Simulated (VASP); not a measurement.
# SiSbAu2N3 (P-6) in VASP: single point with PBE

Aim: the single point of SiSbAu2N3 with PBE.

All numbers are computed with VASP 6.6.1; they aren't measurements. Logs are shortened: lines on timing, memory, paths and dates and some standing lists are left out, and cuts for length are marked.

## Step 1: The cell of the first run

The structure is hexagonal, space group P-6 (No. 174). The conventional cell has a = 5.597 Å, b = 5.597 Å, c = 7.592 Å, α = 90.00°, β = 90.00°, γ = 120.00°. Within 2.3 Å of Si (site symmetry -6) lie 3 N at 1.71 Å. Sb (site symmetry -6) has 3 N at 1.94 Å within 2.6 Å. Au (site symmetry 3) has 1 Si at 2.51 Å and 1 Au at 2.57 Å and 3 N at 3.04 Å within 3.3 Å. N (site symmetry m) has 1 Si at 1.71 Å and 1 Sb at 1.94 Å within 2.3 Å.

The cell was generated, and may not be a known phase.

## Step 2: Single point, PBE

INCAR

```
SYSTEM = SiSbAu2N3
ALGO = Normal
EDIFF = 1E-6
ENCUT = 600
GGA = PE
GGA_COMPAT = .False.
ISIF = 2
ISMEAR = 0
LASPH = .True.
LCHARG = .False.
LREAL = .False.
LWAVE = .False.
NBANDS = 32
NELM = 120
PREC = Accurate
SIGMA = 0.15
```

KPOINTS

```
k-points
0
Gamma
  3 3 2
  0 0 0
```

POSCAR

```
SiSbAu2N3
1.0
    5.5972977020     -0.0000000034      0.0000000000
   -2.7986488480      4.8474020042      0.0000000000
    0.0000000000      0.0000000000      7.5915303301
Si Sb Au N
1 1 2 3
Direct
    0.3333333333      0.6666666667      0.5000000000
    0.0000000000      0.0000000000      0.5000000000
    0.3333333333      0.6666666667      0.8307978171
    0.3333333333      0.6666666667      0.1692021829
    0.6397407580      0.9696724088      0.5000000000
    0.0303275912      0.6700683491      0.5000000000
    0.3299316509      0.3602592420      0.5000000000
```

Potentials or basis: VASP PAW PBE potentials, release 64 (Si, Sb, Au, N).

Command:

```console
$ cat potpaw_PBE.64/Si/POTCAR potpaw_PBE.64/Sb/POTCAR potpaw_PBE.64/Au/POTCAR potpaw_PBE.64/N/POTCAR > POTCAR
$ mpirun -np 1 vasp_std > vasp.out
```

OUTCAR:

```text
SYSTEM = SiSbAu2N3
   EDIFF = 1E-6
   ENCUT = 600
   GGA = PE
   ISIF = 2
   ISMEAR = 0
   LASPH = .True.
   LREAL = .False.
   NELM = 120
   PREC = Accurate

 ion  position               nearest neighbor table
   1  0.333  0.667  0.500-   6 1.71   5 1.71   7 1.71   4 2.51   3 2.51   2 3.23   2 3.23   2 3.23

   2  0.000  0.000  0.500-   5 1.94   7 1.94   6 1.94   1 3.23   1 3.23   1 3.23
   3  0.333  0.667  0.831-   1 2.51   4 2.57
   4  0.333  0.667  0.169-   1 2.51   3 2.57
   5  0.640  0.970  0.500-   1 1.71   2 1.94
   6  0.030  0.670  0.500-   1 1.71   2 1.94
   7  0.330  0.360  0.500-   1 1.71   2 1.94

  LATTYP: Found a hexagonal cell.
 ALAT       =     5.5972977020
 C/A-ratio  =     1.3562848957

  Lattice vectors:

 A1 = (   5.5972977020,  -0.0000000034,   0.0000000000)
 A2 = (  -2.7986488480,   4.8474020042,   0.0000000000)
 A3 = (   0.0000000000,   0.0000000000,   7.5915303301)

Analysis of symmetry for initial positions (statically):
=====================================================================
 Subroutine PRICEL returns:
 Original cell was already a primitive cell.

 Routine SETGRP: Setting up the symmetry group for a
 hexagonal supercell.

 Subroutine GETGRP returns: Found  6 space group operations
 (whereof  6 operations were pure point group operations)
 out of a pool of 24 trial point group operations.

The static configuration has the point symmetry C_3h.

Analysis of symmetry for dynamics (positions and initial velocities):
=====================================================================
 Subroutine PRICEL returns:
 Original cell was already a primitive cell.

 Routine SETGRP: Setting up the symmetry group for a
 hexagonal supercell.

 Subroutine GETGRP returns: Found  6 space group operations
 (whereof  6 operations were pure point group operations)
 out of a pool of 24 trial point group operations.

The dynamic configuration has the point symmetry C_3h.

 Subroutine INISYM returns: Found  6 space group operations
 (whereof  6 operations are pure point group operations),
 and found     1 'primitive' translations

----------------------------------------------------------------------------------------

                                     Primitive cell

  volume of cell :     205.9761

  direct lattice vectors                    reciprocal lattice vectors
     5.597297702 -0.000000003  0.000000000     0.178657640  0.103148037  0.000000000
    -2.798648848  4.847402004  0.000000000     0.000000000  0.206296074  0.000000000
     0.000000000  0.000000000  7.591530330     0.000000000  0.000000000  0.131725747

  length of vectors
     5.597297702  5.597297702  7.591530330     0.206296074  0.206296074  0.131725747

  position of ions in fractional coordinates (direct lattice)
     0.333333333  0.666666667  0.500000000
     0.000000000  0.000000000  0.500000000
     0.333333333  0.666666667  0.830797817
     0.333333333  0.666666667  0.169202183
     0.639740758  0.969672409  0.500000000
     0.030327591  0.670068349  0.500000000
     0.329931651  0.360259242  0.500000000

  ion indices of the primitive-cell ions
   primitive index   ion index
                 1           1
                 2           2
                 3           3
                 4           4
                 5           5
                 6           6
                 7           7

----------------------------------------------------------------------------------------

 KPOINTS: k-points

Automatic generation of k-mesh.
 Grid dimensions read from file:
 generate k-points for:    3    3    2

 Generating k-lattice:

  Cartesian coordinates                     Fractional coordinates (reciprocal lattice)
     0.059552547  0.034382679  0.000000000     0.333333333 -0.000000000  0.000000000
     0.000000000  0.068765358  0.000000000     0.000000000  0.333333333  0.000000000
     0.000000000  0.000000000  0.065862873     0.000000000  0.000000000  0.500000000

  Length of vectors
     0.068765358  0.068765358  0.065862873

  Shift w.r.t. Gamma in fractional coordinates (k-lattice)
     0.000000000  0.000000000  0.000000000

 Subroutine IBZKPT returns following result:
 ===========================================

 Found      6 irreducible k-points:

 Following reciprocal coordinates:
            Coordinates               Weight
  0.000000  0.000000  0.000000      1.000000
  0.333333 -0.000000  0.000000      6.000000
  0.333333  0.333333  0.000000      2.000000
  0.000000  0.000000  0.500000      1.000000
  0.333333 -0.000000  0.500000      6.000000
  0.333333  0.333333  0.500000      2.000000
   k-points           NKPTS =      6   k-points in BZ     NKDIM =      6   number of bands    NBANDS=     32
   number of dos      NEDOS =    301   number of ions     NIONS =      7
   total plane-waves  NPLWV = 147456
   dimension x,y,z NGX =    48 NGY =   48 NGZ =   64
   dimension x,y,z NGXF=    96 NGYF=   96 NGZF=  128
   ions per type =               1   1   2   3
   NGX,Y,Z   is equivalent  to a cutoff of  14.26, 14.26, 14.02 a.u.
   NGXF,Y,Z  is equivalent  to a cutoff of  28.51, 28.51, 28.03 a.u.
 SYSTEM =  SiSbAu2N3
   PREC   = accura    normal or accurate (medium, high low for compatibility)
   ISTART =      0    job   : 0-new  1-cont  2-samecut
   ICHARG =      2    charge: 1-file 2-atom 10-const
   ISPIN  =      1    spin polarized calculation?
   LNONCOLLINEAR =      F non collinear calculations
   LSORBIT =      F    spin-orbit coupling
   LASPH  =      T    aspherical Exc in radial PAW
   ENCUT  =  600.0 eV  44.10 Ry    6.64 a.u.  11.18 11.18 15.16*2*pi/ulx,y,z
   NELM   =    120;   NELMIN=  2; NELMDL= -5     # of ELM steps
   EDIFF  = 0.1E-05   stopping-criterion for ELM
   LREAL  =      F    real-space projection
   EDIFFG = 0.1E-04   stopping-criterion for IOM
   NSW    =      0    number of steps for IOM
   IBRION =     -1    ionic relax: 0-MD 1-quasi-New 2-CG
   NFREE  =      0    steps in history (QN), initial steepest desc. (CG)
   ISIF   =      2    stress and relaxation
   ISYM   =      2    0-nonsym 1-usesym 2-fastsym
   POTIM  = 0.5000    time-step for ionic-motion
   TEBEG  =    0.0;   TEEND  =   0.0 temperature during run
   PSTRESS=    0.0 pullay stress
   NELECT =      46.0000    total number of electrons
   NUPDOWN=      -1.0000    fix difference up-down
   EMIN   =  10.00;   EMAX   =-10.00  energy-range for DOS
   EFERMI =   0.00;   METHOD = LEGACY
   ISMEAR =     0;   SIGMA  =   0.15  broadening in eV -4-tet -1-fermi 0-gaus
   EFERMI_NEDOS =   21; number of points for ismear=-14 and -15
   IALGO  =     38    algorithm
   IMIX   =      4    mixing-type and parameters
     AMIX     =   0.40;   BMIX     =  1.00
     AMIX_MAG =   1.60;   BMIX_MAG =  1.00
  volume/ion in A,a.u.               =      29.43       198.57
  Fermi-wavevector in a.u.,A,eV,Ry     =   0.993242  1.876956 13.422558  0.986530
  Thomas-Fermi vector in A             =   2.125110
   LORBIT       =      0    0 simple, 1 ext, 2 COOP (PROOUT), +10 PAW based schemes
   GGA     = PE    functional components
   LHFCALC =     F    Hartree Fock is set to
   AEXX    =    0.0000 exact exchange contribution
   IVDW    =     0    specifies the selected vdW correction
   LEPSILON=     F    determine dielectric tensor
   LRPA    =     F    only Hartree local field effects (RPA)
 non-spin polarized calculation
 Gauss-broadening in eV      SIGMA  =   0.15
  energy-cutoff  :      600.00
  volume of cell :      205.98
 maximum number of plane-waves:      6918
 NGX is ok and might be reduce to    48

 number of electron      45.9999998 magnetization

 Free energy of the ion-electron system (eV)
  ---------------------------------------------------
  ext. energy  EPLUGINS =         0.00000000
  ---------------------------------------------------
  free energy    TOTEN  =       -35.15945729 eV

  energy without entropy =      -35.14807649  energy(sigma->0) =      -35.15376689

 E-fermi :   0.0560     XC(G=0):  -7.1682

 val. band max:       -0.1126347980   @ k =   0.3333   0.3333   0.5000
 cond. band min:       0.1203677006   @ k =   0.0000   0.0000   0.5000
 fundamental gap:      0.2330024986
 Fermi energy:         0.0560246098

 k-point     1 :       0.0000    0.0000    0.0000
  band No.  band energies     occupation
      1     -15.9375      2.00000
      2     -13.7413      2.00000
      3     -13.7413      2.00000
      4      -9.4196      2.00000
      5      -5.2736      2.00000
      6      -5.2736      2.00000
[... 24 lines left out ...]
     31       7.4863      0.00000
     32       7.5368      0.00000

 k-point     2 :       0.3333   -0.0000    0.0000
  band No.  band energies     occupation
      1     -15.5850      2.00000
      2     -14.4020      2.00000
      3     -13.8006      2.00000
      4      -8.6313      2.00000
      5      -6.1205      2.00000
      6      -4.7419      2.00000
[... 24 lines left out ...]
     31       6.7524      0.00000
     32       7.5485      0.00000

 k-point     3 :       0.3333    0.3333    0.0000
  band No.  band energies     occupation
      1     -15.0480      2.00000
      2     -15.0386      2.00000
      3     -13.8711      2.00000
      4      -7.9252      2.00000
      5      -6.8579      2.00000
      6      -4.3071      2.00000
[... 24 lines left out ...]
     31       6.6728      0.00000
     32       7.1490      0.00000

 k-point     4 :       0.0000    0.0000    0.5000
  band No.  band energies     occupation
      1     -15.9351      2.00000
      2     -13.7412      2.00000
      3     -13.7412      2.00000
      4      -9.3931      2.00000
      5      -5.3390      2.00000
      6      -5.2624      2.00000
[... 24 lines left out ...]
     31       7.2071      0.00000
     32       7.4668      0.00000

 k-point     5 :       0.3333   -0.0000    0.5000
  band No.  band energies     occupation
      1     -15.5827      2.00000
      2     -14.4005      2.00000
      3     -13.8004      2.00000
      4      -8.6094      2.00000
      5      -6.0314      2.00000
      6      -5.1834      2.00000
[... 24 lines left out ...]
     31       6.3881      0.00000
     32       7.1082      0.00000

 k-point     6 :       0.3333    0.3333    0.5000
  band No.  band energies     occupation
      1     -15.0479      2.00000
      2     -15.0345      2.00000
      3     -13.8709      2.00000
      4      -7.9233      2.00000
      5      -6.7477      2.00000
      6      -5.0958      2.00000
[... 24 lines left out ...]
     31       5.9825      0.00000
     32       6.3415      0.00000

------------------------ aborting loop because EDIFF is reached ----------------------------------------

  FORCE on cell =-STRESS in cart. coord.  units (eV):
  Direction    XX          YY          ZZ          XY          YZ          ZX
  --------------------------------------------------------------------------------------
  -------------------------------------------------------------------------------------
  Total        0.8185844      0.8185844      0.2655075     -0.0000000      0.0000000     -0.0000000
  in kB        6.3673287      6.3673287      2.0652403     -0.0000002      0.0000000     -0.0000000
  external PRESSURE =       4.9332993 kB  Pullay stress =       0.0000000 kB

 VOLUME and BASIS-vectors are now :
 -----------------------------------------------------------------------------
  energy-cutoff  :      600.00
  volume of cell :      205.98
      direct lattice vectors                 reciprocal lattice vectors
     5.597297702 -0.000000003  0.000000000     0.178657640  0.103148037  0.000000000
    -2.798648848  4.847402004  0.000000000     0.000000000  0.206296074  0.000000000
     0.000000000  0.000000000  7.591530330     0.000000000  0.000000000  0.131725747

 POSITION                                       TOTAL-FORCE (eV/Angst)
 -----------------------------------------------------------------------------------
      0.00000      3.23160      3.79577        -0.000000     -0.000000      0.000000
      0.00000      0.00000      3.79577         0.000000     -0.000000      0.000000
      0.00000      3.23160      6.30703         0.000000     -0.000000      0.009080
      0.00000      3.23160      1.28450         0.000000     -0.000000     -0.009080
      0.86705      4.70039      3.79577        -0.236271     -0.027457      0.000000
     -1.70553      3.24809      3.79577         0.141914     -0.190888      0.000000
      0.83849      1.74632      3.79577         0.094357      0.218345     -0.000000
 -----------------------------------------------------------------------------------
    total drift:                               -0.000000      0.000000      0.000000

  FREE ENERGIE OF THE ION-ELECTRON SYSTEM (eV)
  ---------------------------------------------------
  free  energy   TOTEN  =       -35.1594572902 eV

  energy  without entropy=      -35.1480764927  energy(sigma->0) =      -35.15376689
```

Run time: 82 s. Hardware: 1 thread of Intel Xeon 8481C, shared host; peak memory 0.4 GiB.

What came out:

| Property | Result |
| --- | --- |
| Free energy | -35.1595 eV |
| Pressure | 0.5 GPa |
| Largest force | 0.238 eV/Å |
| Band gap on the k mesh | 0.23 eV (least direct gap 0.65 eV) |

Forces in eV/Å, atoms in the order of the input:
```
Si   0.000  0.000  0.000
Sb   0.000  0.000  0.000
Au   0.000  0.000  0.009
Au   0.000  0.000 -0.009
N   -0.236 -0.027  0.000
N    0.142 -0.191  0.000
N    0.094  0.218  0.000
```

Stress tensor (GPa, compression positive):
```
0.64 0.00 0.00
0.00 0.64 0.00
0.00 0.00 0.21
```

Caveat: the k points lie up to 0.43 Å⁻¹ apart; spin-orbit coupling is left out, which moves the levels of the heavy elements. A k mesh can miss the band edges.
